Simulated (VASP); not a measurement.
A run of VASP 6.6.1:

Contents of INCAR:

```
ALGO = Normal ; EDIFF = 1E-7
ENCUT = 520 ; GGA = PS
ISIF = 2 ; ISMEAR = -1
LASPH = T ; LCHARG = F
LREAL = F ; LWAVE = F
NBANDS = 21 ; NELM = 80
PREC = Accurate ; SIGMA = 0.05
```

KPOINTS

```
k-points
0
Gamma
  11 11 11
```

The input POSCAR:

```
Ge
1.0
    0.0000000000      2.8853454000      2.8287700000
    2.8853454000      0.0000000000      2.8287700000
    2.8853454000      2.8853454000      0.0000000000
Ge
2
Direct
    0.5000000000      0.5000000000      0.5000000000
    0.7500000000      0.7500000000      0.7500000000
```

Potentials or basis: VASP PAW PBE potentials, release 64 (Ge_d).

Command:

```console
$ cat potpaw_PBE.64/Ge_d/POTCAR > POTCAR
$ mpirun -np 1 vasp_std > vasp.out
```

Hardware: 1 thread of Intel(R) Xeon(R) Platinum 8488C (Sapphire Rapids), on a shared host.

Task: Estimate the wall time of this run.

Result: It took 85 s on 1 thread of Intel(R) Xeon(R) Platinum 8488C (Sapphire Rapids), with other jobs on the host, peak memory 0.23 GiB. Counts: scf iterations 13, k points 126.
